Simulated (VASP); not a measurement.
# YbNiPt2 (Cmcm) in VASP: single point with PBEsol

Aim: the single point of YbNiPt2 with PBEsol.

All numbers are computed with VASP 6.6.1; they aren't measurements. Logs are shortened: lines on timing, memory, paths and dates and some standing lists are left out, and cuts for length are marked.

**1. The cell of the first run**

It takes space group Cmcm (No. 63, orthorhombic). Conventional cell: a = 4.096 Å, b = 10.026 Å, c = 6.919 Å, α = 90.00°, β = 90.00°, γ = 90.00°. Yb (site symmetry m2m) has 5 Ni at 2.79 to 3.77 Å and 10 Pt at 3.06 to 3.27 Å and 2 Yb at 3.69 Å within 3.8 Å. Within 3.3 Å of Ni (site symmetry m2m) lie 6 Pt at 2.50 to 2.54 Å and 3 Yb at 2.79 to 3.02 Å. Within 3.3 Å of Pt (site symmetry m) lie 3 Ni at 2.50 to 2.54 Å and 4 Pt at 2.71 to 3.12 Å and 5 Yb at 3.06 to 3.27 Å.

**2. Single point, PBEsol**

File INCAR:

```
ALGO = All
EDIFF = 1E-6
ENCUT = 690
GGA = PS
GGA_COMPAT = F
ISEARCH = 1
ISIF = 2
ISMEAR = 0
KPAR = 4
LASPH = T
LCHARG = F
LMAXMIX = 6
LREAL = F
LWAVE = F
NBANDS = 64
NELM = 300
PREC = Accurate
SIGMA = 0.0386
```

File KPOINTS:

```
k-points
0
Gamma
  5 5 3
```

File POSCAR:

```
YbNiPt2
1.0
    4.0962611700      0.0000000000      0.0000000000
    2.0481305800     -5.0131093900      0.0000000000
    0.0000000000      0.0000000000     -6.9186889700
Yb Ni Pt
2 2 4
Direct
    0.4359000000      0.1282000000      0.7500000000
    0.5641000000      0.8718000000      0.2500000000
    0.7144000000      0.5712000000      0.7500000000
    0.2856000000      0.4288000000      0.2500000000
    0.1510000000      0.6980000000      0.9460000000
    0.8490000000      0.3020000000      0.4460000000
    0.8490000000      0.3020000000      0.0540000000
    0.1510000000      0.6980000000      0.5540000000
```

Potentials or basis: VASP PAW PBE potentials, release 64 (Yb, Ni, Pt).

Launch:

```
cat potpaw_PBE.64/Yb/POTCAR potpaw_PBE.64/Ni/POTCAR potpaw_PBE.64/Pt/POTCAR > POTCAR
mpirun -np 4 vasp_std > vasp.out
```

OUTCAR:

```text
EDIFF = 1E-6
   ENCUT = 690
   GGA = PS
   ISIF = 2
   ISMEAR = 0
   LASPH = T
   LREAL = F
   NELM = 300
   PREC = Accurate

 ion  position               nearest neighbor table
   1  0.436  0.128  0.750-   3 2.79   3 3.02   3 3.02   6 3.06   7 3.06   6 3.06   7 3.06   8 3.16
                             5 3.16   5 3.27   8 3.27   8 3.27   5 3.27   2 3.69   2 3.69
   2  0.564  0.872  0.250-   4 2.79   4 3.02   4 3.02   5 3.06   8 3.06   5 3.06   8 3.06   6 3.16
                             7 3.16   7 3.27   6 3.27   6 3.27   7 3.27   1 3.69   1 3.69
   3  0.714  0.571  0.750-   6 2.50   7 2.50   5 2.54   8 2.54   5 2.54   8 2.54   1 2.79   1 3.02
                             1 3.02
   4  0.286  0.429  0.250-   5 2.50   8 2.50   7 2.54   6 2.54   6 2.54   7 2.54   2 2.79   2 3.02
                             2 3.02
   5  0.151  0.698  0.946-   4 2.50   3 2.54   3 2.54   8 2.71   7 2.95   7 2.95   2 3.06   2 3.06
                             7 3.12   1 3.16   1 3.27   1 3.27
   6  0.849  0.302  0.446-   3 2.50   4 2.54   4 2.54   7 2.71   8 2.95   8 2.95   1 3.06   1 3.06
                             8 3.12   2 3.16   2 3.27   2 3.27
   7  0.849  0.302  0.054-   3 2.50   4 2.54   4 2.54   6 2.71   5 2.95   5 2.95   1 3.06   1 3.06
                             5 3.12   2 3.16   2 3.27   2 3.27
   8  0.151  0.698  0.554-   4 2.50   3 2.54   3 2.54   5 2.71   6 2.95   6 2.95   2 3.06   2 3.06
                             6 3.12   1 3.16   1 3.27   1 3.27

  LATTYP: Found a base centered orthorhombic cell.
 ALAT       =     4.0962611700
 B/A-ratio  =     2.4476512517
 C/A-ratio  =     1.6890253533

  Lattice vectors:

 A1 = (   2.0481305900,   5.0131093900,   0.0000000000)
 A2 = (   2.0481305800,  -5.0131093900,   0.0000000000)
 A3 = (   0.0000000000,   0.0000000000,  -6.9186889700)

Analysis of symmetry for initial positions (statically):
=====================================================================
 Subroutine PRICEL returns:
 Original cell was already a primitive cell.

 Routine SETGRP: Setting up the symmetry group for a
 base centered orthorhombic supercell.

 Subroutine GETGRP returns: Found  8 space group operations
 (whereof  4 operations were pure point group operations)
 out of a pool of  8 trial point group operations.

The static configuration has the point symmetry C_2h.
 The point group associated with its full space group is D_2h.

Analysis of symmetry for dynamics (positions and initial velocities):
=====================================================================
 Subroutine PRICEL returns:
 Original cell was already a primitive cell.

 Routine SETGRP: Setting up the symmetry group for a
 base centered orthorhombic supercell.

 Subroutine GETGRP returns: Found  8 space group operations
 (whereof  4 operations were pure point group operations)
 out of a pool of  8 trial point group operations.

The dynamic configuration has the point symmetry C_2h.
 The point group associated with its full space group is D_2h.

 Subroutine INISYM returns: Found  8 space group operations
 (whereof  4 operations are pure point group operations),
 and found     1 'primitive' translations

----------------------------------------------------------------------------------------

                                     Primitive cell

  volume of cell :     142.0753

  direct lattice vectors                    reciprocal lattice vectors
     4.096261170  0.000000000  0.000000000     0.244125059  0.099738498  0.000000000
     2.048130580 -5.013109390  0.000000000     0.000000000 -0.199476996  0.000000000
     0.000000000  0.000000000 -6.918688970     0.000000000  0.000000000 -0.144536054

  length of vectors
     4.096261170  5.415358218  6.918688970     0.263713504  0.199476996  0.144536054

  position of ions in fractional coordinates (direct lattice)
     0.435900000  0.128200000  0.750000000
     0.564100000  0.871800000  0.250000000
     0.714400000  0.571200000  0.750000000
     0.285600000  0.428800000  0.250000000
     0.151000000  0.698000000  0.946000000
     0.849000000  0.302000000  0.446000000
     0.849000000  0.302000000  0.054000000
     0.151000000  0.698000000  0.554000000

  ion indices of the primitive-cell ions
   primitive index   ion index
                 1           1
                 2           2
                 3           3
                 4           4
                 5           5
                 6           6
                 7           7
                 8           8

----------------------------------------------------------------------------------------

 KPOINTS: k-points

Automatic generation of k-mesh.
 Grid dimensions read from file:
 generate k-points for:    5    5    3

 Generating k-lattice:

  Cartesian coordinates                     Fractional coordinates (reciprocal lattice)
     0.048825012  0.019947700  0.000000000     0.200000000  0.000000000  0.000000000
     0.000000000 -0.039895399  0.000000000     0.000000000  0.200000000  0.000000000
     0.000000000  0.000000000 -0.048178685     0.000000000  0.000000000  0.333333333

  Length of vectors
     0.052742701  0.039895399  0.048178685

  Shift w.r.t. Gamma in fractional coordinates (k-lattice)
     0.000000000  0.000000000  0.000000000

 Subroutine IBZKPT returns following result:
 ===========================================

 Found     18 irreducible k-points:

 Following reciprocal coordinates:
            Coordinates               Weight
  0.000000  0.000000  0.000000      1.000000
  0.200000 -0.000000  0.000000      4.000000
  0.400000 -0.000000  0.000000      4.000000
  0.000000  0.200000  0.000000      2.000000
  0.400000  0.200000  0.000000      2.000000
 -0.400000  0.200000  0.000000      4.000000
[... 10 lines left out ...]
  0.000000  0.400000  0.333333      4.000000
 -0.200000  0.400000  0.333333      4.000000
   k-points           NKPTS =     18   k-points in BZ     NKDIM =     18   number of bands    NBANDS=     64
   number of dos      NEDOS =    301   number of ions     NIONS =      8
   total plane-waves  NPLWV = 103680
   dimension x,y,z NGX =    36 NGY =   48 NGZ =   60
   dimension x,y,z NGXF=    72 NGYF=   96 NGZF=  120
   ions per type =               2   2   4
   NGX,Y,Z   is equivalent  to a cutoff of  14.61, 14.74, 14.42 a.u.
   NGXF,Y,Z  is equivalent  to a cutoff of  29.22, 29.47, 28.83 a.u.
 SYSTEM =  unknown system
   PREC   = accura    normal or accurate (medium, high low for compatibility)
   ISTART =      0    job   : 0-new  1-cont  2-samecut
   ICHARG =      2    charge: 1-file 2-atom 10-const
   ISPIN  =      1    spin polarized calculation?
   LNONCOLLINEAR =      F non collinear calculations
   LSORBIT =      F    spin-orbit coupling
   LASPH  =      T    aspherical Exc in radial PAW
   ENCUT  =  690.0 eV  50.71 Ry    7.12 a.u.   8.77 11.60 14.82*2*pi/ulx,y,z
   NELM   =    300;   NELMIN=  2; NELMDL= -5     # of ELM steps
   EDIFF  = 0.1E-05   stopping-criterion for ELM
   LREAL  =      F    real-space projection
   EDIFFG = 0.1E-04   stopping-criterion for IOM
   NSW    =      0    number of steps for IOM
   IBRION =     -1    ionic relax: 0-MD 1-quasi-New 2-CG
   NFREE  =      0    steps in history (QN), initial steepest desc. (CG)
   ISIF   =      2    stress and relaxation
   ISYM   =      2    0-nonsym 1-usesym 2-fastsym
   POTIM  = 0.5000    time-step for ionic-motion
   TEBEG  =    0.0;   TEEND  =   0.0 temperature during run
   PSTRESS=    0.0 pullay stress
   NELECT =     108.0000    total number of electrons
   NUPDOWN=      -1.0000    fix difference up-down
   EMIN   =  10.00;   EMAX   =-10.00  energy-range for DOS
   EFERMI =   0.00;   METHOD = LEGACY
   ISMEAR =     0;   SIGMA  =   0.04  broadening in eV -4-tet -1-fermi 0-gaus
   EFERMI_NEDOS =   21; number of points for ismear=-14 and -15
   IALGO  =     58    algorithm
   IMIX   =      4    mixing-type and parameters
     AMIX     =   0.40;   BMIX     =  1.00
     AMIX_MAG =   1.60;   BMIX_MAG =  1.00
  volume/ion in A,a.u.               =      17.76       119.85
  Fermi-wavevector in a.u.,A,eV,Ry     =   1.494089  2.823419 30.372322  2.232303
  Thomas-Fermi vector in A             =   2.606407
   LORBIT       =      0    0 simple, 1 ext, 2 COOP (PROOUT), +10 PAW based schemes
   GGA     = PS    functional components
   LHFCALC =     F    Hartree Fock is set to
   AEXX    =    0.0000 exact exchange contribution
   IVDW    =     0    specifies the selected vdW correction
   LEPSILON=     F    determine dielectric tensor
   LRPA    =     F    only Hartree local field effects (RPA)
 non-spin polarized calculation
 Gauss-broadening in eV      SIGMA  =   0.04
  energy-cutoff  :      690.00
  volume of cell :      142.08
 maximum number of plane-waves:      5860
   NGX = 17   NGY = 23   NGZ = 29

 number of electron     108.0000000 magnetization

 Free energy of the ion-electron system (eV)
  ---------------------------------------------------
  ext. energy  EPLUGINS =         0.00000000
  ---------------------------------------------------
  free energy    TOTEN  =       -51.92532741 eV

  energy without entropy =      -51.90992714  energy(sigma->0) =      -51.91762728

 E-fermi :   6.3147     XC(G=0): -12.2898

 val. band max:        6.3122529499   @ k =   0.4000   0.2000   0.3333
 cond. band min:       6.3208722133   @ k =  -0.2000   0.4000   0.0000
 fundamental gap:      0.0086192633
 Fermi energy:         6.3146974855

 k-point     1 :       0.0000    0.0000    0.0000
  band No.  band energies     occupation
      1     -44.7934      2.00000
      2     -44.7874      2.00000
      3     -17.1507      2.00000
      4     -17.0655      2.00000
      5     -17.0623      2.00000
      6     -16.9796      2.00000
[... 56 lines left out ...]
     63      11.4048      0.00000
     64      11.5319      0.00000

 k-point     2 :       0.2000   -0.0000    0.0000
  band No.  band energies     occupation
      1     -44.7929      2.00000
      2     -44.7870      2.00000
      3     -17.1462      2.00000
      4     -17.0653      2.00000
      5     -17.0607      2.00000
      6     -17.0037      2.00000
[... 56 lines left out ...]
     63      10.5813      0.00000
     64      11.1225      0.00000

 k-point     3 :       0.4000   -0.0000    0.0000
  band No.  band energies     occupation
      1     -44.7921      2.00000
      2     -44.7864      2.00000
      3     -17.1390      2.00000
      4     -17.0648      2.00000
      5     -17.0594      2.00000
      6     -17.0433      2.00000
[... 994 lines left out ...]
     63      10.5756      0.00000
     64      11.1717      0.00000

 k-point    18 :      -0.2000    0.4000    0.3333
  band No.  band energies     occupation
      1     -44.7913      2.00000
      2     -44.7885      2.00000
      3     -17.1221      2.00000
      4     -17.0862      2.00000
      5     -17.0502      2.00000
      6     -17.0050      2.00000
[... 56 lines left out ...]
     63      11.3548      0.00000
     64      11.5195      0.00000

------------------------ aborting loop because EDIFF is reached ----------------------------------------

  FORCE on cell =-STRESS in cart. coord.  units (eV):
  Direction    XX          YY          ZZ          XY          YZ          ZX
  --------------------------------------------------------------------------------------
  -------------------------------------------------------------------------------------
  Total       -6.8137251    -10.2897658     -4.5932753     -0.0000000      0.0000000      0.0000000
  in kB      -76.8380905   -116.0372541    -51.7981718     -0.0000001      0.0000000      0.0000000
  external PRESSURE =     -81.5578388 kB  Pullay stress =       0.0000000 kB

 VOLUME and BASIS-vectors are now :
 -----------------------------------------------------------------------------
  energy-cutoff  :      690.00
  volume of cell :      142.08
      direct lattice vectors                 reciprocal lattice vectors
     4.096261170  0.000000000  0.000000000     0.244125059  0.099738498  0.000000000
     2.048130580 -5.013109390  0.000000000     0.000000000 -0.199476996  0.000000000
     0.000000000  0.000000000 -6.918688970     0.000000000  0.000000000 -0.144536054

 POSITION                                       TOTAL-FORCE (eV/Angst)
 -----------------------------------------------------------------------------------
      2.04813     -0.64268     -5.18902        -0.000000     -0.088517     -0.000000
      4.09626     -4.37043     -1.72967         0.000000      0.088517     -0.000000
      4.09626     -2.86349     -5.18902         0.000000      0.154251     -0.000000
      2.04813     -2.14962     -1.72967        -0.000000     -0.154251      0.000000
      2.04813     -3.49915     -6.54508        -0.000000     -0.048413     -0.051945
      4.09626     -1.51396     -3.08574         0.000000      0.048413     -0.051945
      4.09626     -1.51396     -0.37361         0.000000      0.048413      0.051945
      2.04813     -3.49915     -3.83295        -0.000000     -0.048413      0.051945
 -----------------------------------------------------------------------------------
    total drift:                                0.000000     -0.000000      0.000000

  FREE ENERGIE OF THE ION-ELECTRON SYSTEM (eV)
  ---------------------------------------------------
  free  energy   TOTEN  =       -51.9253274128 eV

  energy  without entropy=      -51.9099267860  energy(sigma->0) =      -51.91762710
```

Run time: 6.2 min. Hardware: 4 MPI ranks of Intel Xeon Platinum 8375C at 2.90GHz (Ice Lake), shared host; peak memory 0.67 GiB.

What came out:

```yaml
Free_energy: -51.9253 eV
Pressure: -8.2 GPa
Largest_force: 0.154 eV/Å
Band_gap_on_the_k_mesh: zero (bands 54 and 55 overlap by 0.11 eV)
```

Forces in eV/Å, atoms in the order of the input:
```
Yb   0.000 -0.089  0.000
Yb   0.000  0.089  0.000
Ni   0.000  0.154  0.000
Ni   0.000 -0.154  0.000
Pt   0.000 -0.048 -0.052
Pt   0.000  0.048 -0.052
Pt   0.000  0.048  0.052
Pt   0.000 -0.048  0.052
```

Stress tensor (GPa, compression positive):
```
 -7.68   0.00   0.00
  0.00 -11.60   0.00
  0.00   0.00  -5.18
```

Caveat: the stress differs along the axes, from -12 to -5 GPa; the PAW data sets were made with another functional, which shifts forces and pressure a little; spin-orbit coupling is left out, which moves the levels of the heavy elements.
